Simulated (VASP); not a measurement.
# TaS2 (v_ha.a) in VASP: single point with PBE+D3(BJ)

Aim: the single point of TaS2 (v_ha.a) with PBE+D3(BJ).

Program: VASP 6.6.1. These are calculated values, not measurements. Logs are shortened: lines on timing, memory, paths and dates and some standing lists are left out, and cuts for length are marked.

## (1) The cell of the first run

The cell holds a slab with vacuum, 3 atoms: a = 3.312 Å, b = 3.312 Å, c = 25.920 Å, α = 90.00°, β = 90.00°, γ = 120.00°.

## (2) Single point, PBE+D3(BJ)

INCAR

```
  PREC = Accurate
  ENCUT = 400
  EDIFF = 1E-6
  ISMEAR = 0
  SIGMA = 0.04
  LREAL = False
  LASPH = True
  NELM = 120
  ALGO = Normal
  ISIF = 2
  LWAVE = False
  LCHARG = False
  LDIPOL = True
  IDIPOL = 3
  DIPOL = 0.5 0.5 0.361
  GGA = PE
  IVDW = 12
  NBANDS = 18
  GGA_COMPAT = False
  NELMDL = -8
```

KPOINTS

```
Automatic mesh
0
Gamma
  12 12 1
```

POSCAR

```
TaS2
1.0
    3.3117447885      0.0000000000      0.0000000000
   -1.6558723943      2.8680551177      0.0000000000
    0.0000000000      0.0000000000     25.9200000000
S Ta
2 1
Direct
    0.6666666667      0.3333333333      0.3008192327
    0.6666666667      0.3333333333      0.4216165872
    0.3333333333      0.6666666667      0.3613243878
```

Potentials or basis: VASP PAW PBE potentials, release 64 (S, Ta_pv).

Launch:

```sh
$ cat potpaw_PBE.64/S/POTCAR potpaw_PBE.64/Ta_pv/POTCAR > POTCAR
$ mpirun -np 1 vasp_std > vasp.out
```

OUTCAR:

```text
PREC = Accurate
   ENCUT = 400
   EDIFF = 1E-6
   ISMEAR = 0
   LREAL = False
   LASPH = True
   NELM = 120
   ISIF = 2
   GGA = PE
   IVDW = 12
   NELMDL = -8
 IVDW          = 12

 ion  position               nearest neighbor table
   1  0.667  0.333  0.301-   3 2.47   3 2.47   3 2.47
   2  0.667  0.333  0.422-   3 2.47   3 2.47   3 2.47
   3  0.333  0.667  0.361-   2 2.47   2 2.47   2 2.47   1 2.47   1 2.47   1 2.47

  LATTYP: Found a hexagonal cell.
 ALAT       =     3.3117447885
 C/A-ratio  =     7.8266900547

  Lattice vectors:

 A1 = (   3.3117447885,   0.0000000000,   0.0000000000)
 A2 = (  -1.6558723943,   2.8680551177,   0.0000000000)
 A3 = (   0.0000000000,   0.0000000000,  25.9200000000)

Analysis of symmetry for initial positions (statically):
=====================================================================
 Subroutine PRICEL returns:
 Original cell was already a primitive cell.

 Routine SETGRP: Setting up the symmetry group for a
 hexagonal supercell.

 Subroutine GETGRP returns: Found  6 space group operations
 (whereof  6 operations were pure point group operations)
 out of a pool of 24 trial point group operations.

The static configuration has the point symmetry C_3v.

Analysis of symmetry for dynamics (positions and initial velocities):
=====================================================================
 Subroutine PRICEL returns:
 Original cell was already a primitive cell.

 Routine SETGRP: Setting up the symmetry group for a
 hexagonal supercell.

 Subroutine GETGRP returns: Found  6 space group operations
 (whereof  6 operations were pure point group operations)
 out of a pool of 24 trial point group operations.

The dynamic configuration has the point symmetry C_3v.

 Subroutine INISYM returns: Found  6 space group operations
 (whereof  6 operations are pure point group operations),
 and found     1 'primitive' translations

----------------------------------------------------------------------------------------

                                     Primitive cell

  volume of cell :     246.1951

  direct lattice vectors                    reciprocal lattice vectors
     3.311744788  0.000000000  0.000000000     0.301955635  0.174334167  0.000000000
    -1.655872394  2.868055118  0.000000000     0.000000000  0.348668334  0.000000000
     0.000000000  0.000000000 25.920000000     0.000000000  0.000000000  0.038580247

  length of vectors
     3.311744788  3.311744789 25.920000000     0.348668334  0.348668334  0.038580247

  position of ions in fractional coordinates (direct lattice)
     0.666666667  0.333333333  0.300819233
     0.666666667  0.333333333  0.421616587
     0.333333333  0.666666667  0.361324388

  ion indices of the primitive-cell ions
   primitive index   ion index
                 1           1
                 2           2
                 3           3

----------------------------------------------------------------------------------------

 KPOINTS: Automatic mesh

Automatic generation of k-mesh.
 Grid dimensions read from file:
 generate k-points for:   12   12    1

 Generating k-lattice:

  Cartesian coordinates                     Fractional coordinates (reciprocal lattice)
     0.025162970  0.014527847  0.000000000     0.083333333  0.000000000  0.000000000
     0.000000000  0.029055695  0.000000000     0.000000000  0.083333333  0.000000000
     0.000000000  0.000000000  0.038580247     0.000000000  0.000000000  1.000000000

  Length of vectors
     0.029055695  0.029055695  0.038580247

  Shift w.r.t. Gamma in fractional coordinates (k-lattice)
     0.000000000  0.000000000  0.000000000

 Subroutine IBZKPT returns following result:
 ===========================================

 Found     19 irreducible k-points:

 Following reciprocal coordinates:
            Coordinates               Weight
  0.000000  0.000000  0.000000      1.000000
  0.083333 -0.000000  0.000000      6.000000
  0.166667 -0.000000  0.000000      6.000000
  0.250000 -0.000000  0.000000      6.000000
  0.333333  0.000000  0.000000      6.000000
  0.416667 -0.000000  0.000000      6.000000
[... 11 lines left out ...]
  0.333333  0.250000  0.000000     12.000000
  0.333333  0.333333  0.000000      2.000000
   k-points           NKPTS =     19   k-points in BZ     NKDIM =     19   number of bands    NBANDS=     18
   number of dos      NEDOS =    301   number of ions     NIONS =      3
   total plane-waves  NPLWV = 103680
   dimension x,y,z NGX =    24 NGY =   24 NGZ =  180
   dimension x,y,z NGXF=    48 NGYF=   48 NGZF=  360
   ions per type =               2   1
   NGX,Y,Z   is equivalent  to a cutoff of  12.05, 12.05, 11.54 a.u.
   NGXF,Y,Z  is equivalent  to a cutoff of  24.10, 24.10, 23.09 a.u.
 SYSTEM =  unknown system
   PREC   = accura    normal or accurate (medium, high low for compatibility)
   ISTART =      0    job   : 0-new  1-cont  2-samecut
   ICHARG =      2    charge: 1-file 2-atom 10-const
   ISPIN  =      1    spin polarized calculation?
   LNONCOLLINEAR =      F non collinear calculations
   LSORBIT =      F    spin-orbit coupling
   LASPH  =      T    aspherical Exc in radial PAW
   ENCUT  =  400.0 eV  29.40 Ry    5.42 a.u.   5.40  5.40 42.27*2*pi/ulx,y,z
   NELM   =    120;   NELMIN=  2; NELMDL= -8     # of ELM steps
   EDIFF  = 0.1E-05   stopping-criterion for ELM
   LREAL  =      F    real-space projection
   EDIFFG = 0.1E-04   stopping-criterion for IOM
   NSW    =      0    number of steps for IOM
   IBRION =     -1    ionic relax: 0-MD 1-quasi-New 2-CG
   NFREE  =      0    steps in history (QN), initial steepest desc. (CG)
   ISIF   =      2    stress and relaxation
   ISYM   =      2    0-nonsym 1-usesym 2-fastsym
   POTIM  = 0.5000    time-step for ionic-motion
   TEBEG  =    0.0;   TEEND  =   0.0 temperature during run
   PSTRESS=    0.0 pullay stress
   NELECT =      23.0000    total number of electrons
   NUPDOWN=      -1.0000    fix difference up-down
   EMIN   =  10.00;   EMAX   =-10.00  energy-range for DOS
   EFERMI =   0.00;   METHOD = LEGACY
   ISMEAR =     0;   SIGMA  =   0.04  broadening in eV -4-tet -1-fermi 0-gaus
   EFERMI_NEDOS =   21; number of points for ismear=-14 and -15
   IALGO  =     38    algorithm
   IMIX   =      4    mixing-type and parameters
     AMIX     =   0.40;   BMIX     =  1.00
     AMIX_MAG =   1.60;   BMIX_MAG =  1.00
  volume/ion in A,a.u.               =      82.07       553.80
  Fermi-wavevector in a.u.,A,eV,Ry     =   0.742833  1.403750  7.507700  0.551800
  Thomas-Fermi vector in A             =   1.837805
   LORBIT       =      0    0 simple, 1 ext, 2 COOP (PROOUT), +10 PAW based schemes
   GGA     = PE    functional components
   LHFCALC =     F    Hartree Fock is set to
   AEXX    =    0.0000 exact exchange contribution
   IVDW    =    12    specifies the selected vdW correction
   LEPSILON=     F    determine dielectric tensor
   LRPA    =     F    only Hartree local field effects (RPA)
 non-spin polarized calculation
 Gauss-broadening in eV      SIGMA  =   0.04
  energy-cutoff  :      400.00
  volume of cell :      246.20
 maximum number of plane-waves:      4549
 NGX is ok and might be reduce to    24
   NGX = 11   NGY = 11   NGZ = 85

 number of electron      22.9999995 magnetization

 dipolmoment           0.000000      0.000000     -0.000671 electrons x Angstroem

 Free energy of the ion-electron system (eV)
  ---------------------------------------------------
  ext. energy  EPLUGINS =         0.00000000
  ---------------------------------------------------
  free energy    TOTEN  =       -23.20902246 eV

  energy without entropy =      -23.20755413  energy(sigma->0) =      -23.20828829

 E-fermi :  -3.3981     XC(G=0):  -2.8620

 val. band max:       -3.4549501851   @ k =   0.1667   0.1667   0.0000
 cond. band min:      -3.3939043841   @ k =   0.2500  -0.0000   0.0000
 fundamental gap:      0.0610458010
 Fermi energy:        -3.3981194178

 k-point     1 :       0.0000    0.0000    0.0000
  band No.  band energies     occupation
      1     -37.9048      2.00000
      2     -37.7848      2.00000
      3     -37.7848      2.00000
      4     -17.4666      2.00000
      5     -15.8986      2.00000
      6      -9.0340      2.00000
[... 10 lines left out ...]
     17       1.3288      0.00000
     18       2.1957      0.00000

 k-point     2 :       0.0833   -0.0000    0.0000
  band No.  band energies     occupation
      1     -37.9007      2.00000
      2     -37.8067      2.00000
      3     -37.7898      2.00000
      4     -17.3665      2.00000
      5     -15.8682      2.00000
      6      -8.9121      2.00000
[... 10 lines left out ...]
     17       1.7658      0.00000
     18       2.3263      0.00000

 k-point     3 :       0.1667   -0.0000    0.0000
  band No.  band energies     occupation
      1     -37.8895      2.00000
      2     -37.8660      2.00000
      3     -37.8034      2.00000
      4     -17.0833      2.00000
      5     -15.7825      2.00000
      6      -8.5808      2.00000
[... 10 lines left out ...]
     17       2.4893      0.00000
     18       2.6975      0.00000

 k-point     4 :       0.2500   -0.0000    0.0000
  band No.  band energies     occupation
      1     -37.9459      2.00000
      2     -37.8741      2.00000
      3     -37.8220      2.00000
      4     -16.6689      2.00000
      5     -15.6579      2.00000
      6      -8.2338      2.00000
[... 270 lines left out ...]
      4     -15.7103      2.00000
      5     -15.3569      2.00000
      6      -8.4431      2.00000
[... 10 lines left out ...]
     17       3.7605      0.00000
     18       4.7158      0.00000

 k-point    18 :       0.3333    0.2500    0.0000
  band No.  band energies     occupation
      1     -38.0479      2.00000
      2     -37.9507      2.00000
      3     -37.8376      2.00000
      4     -15.5105      2.00000
      5     -15.2900      2.00000
      6      -8.3996      2.00000
[... 10 lines left out ...]
     17       3.3458      0.00000
     18       4.5467      0.00000

 k-point    19 :       0.3333    0.3333    0.0000
  band No.  band energies     occupation
      1     -38.0243      2.00000
      2     -37.9875      2.00000
      3     -37.8355      2.00000
      4     -15.4381      2.00000
      5     -15.2617      2.00000
      6      -8.3947      2.00000
[... 10 lines left out ...]
     17       3.6766      0.00000
     18       3.8993      0.00000

------------------------ aborting loop because EDIFF is reached ----------------------------------------

 vacuum level on the upper side and lower side of the slab       (xc-potential included)        -0.013        -0.000

 Edisp (eV)   -0.86581

 E8    (eV) :    -0.3948

  FORCE on cell =-STRESS in cart. coord.  units (eV):
  Direction    XX          YY          ZZ          XY          YZ          ZX
  --------------------------------------------------------------------------------------
  -------------------------------------------------------------------------------------
  Total      -0.00309    -0.00309     0.11996     0.00000    -0.00000    -0.00000
  in kB      -0.02014    -0.02014     0.78068     0.00000    -0.00000    -0.00000
  external pressure =        0.25 kB  Pullay stress =        0.00 kB

 VOLUME and BASIS-vectors are now :
 -----------------------------------------------------------------------------
  energy-cutoff  :      400.00
  volume of cell :      246.20
      direct lattice vectors                 reciprocal lattice vectors
     3.311744788  0.000000000  0.000000000     0.301955635  0.174334167  0.000000000
    -1.655872394  2.868055118  0.000000000     0.000000000  0.348668334  0.000000000
     0.000000000  0.000000000 25.920000000     0.000000000  0.000000000  0.038580247

 POSITION                                       TOTAL-FORCE (eV/Angst)
 -----------------------------------------------------------------------------------
      1.65587      0.95602      7.79723        -0.000000      0.000000     -0.013833
      1.65587      0.95602     10.92830         0.000000     -0.000000      0.079218
     -0.00000      1.91204      9.36553         0.000000     -0.000000     -0.065385
 -----------------------------------------------------------------------------------
    total drift:                               -0.000000      0.000000     -0.000125

  FREE ENERGIE OF THE ION-ELECTRON SYSTEM (eV)
  ---------------------------------------------------
  free  energy   TOTEN  =       -24.0748314625 eV

  energy  without entropy=      -24.0733631385  energy(sigma->0) =      -24.07409730

 vacuum level on the upper side and lower side of the slab         2.478         2.491
```

Wall time 3.3 min (1 thread of Intel Xeon 8259CL, shared host); peak memory 0.33 GiB.

Results:

- Free energy: -24.0748 eV
- Largest force: 0.079 eV/Å
- Dispersion energy per atom: -0.289 eV

Forces on the atoms (eV/Å):
```
S    0.000  0.000 -0.014
S    0.000  0.000  0.079
Ta   0.000  0.000 -0.065
```

Levels at points of the mesh, in eV from the Fermi level:
```tsv
k point	band 8	band 9	band 10	band 11	band 12	band 13	band 14	band 15
(0.00, 0.00, 0.00)	-2.40	-1.59	-1.26	-1.26	0.98	3.31	3.31	3.39
(0.50, 0.00, 0.00)	-3.83	-2.89	-1.60	-1.21	-0.28	3.71	4.08	4.50
```

Caveat: spin-orbit coupling is left out, which moves the levels of the heavy elements.
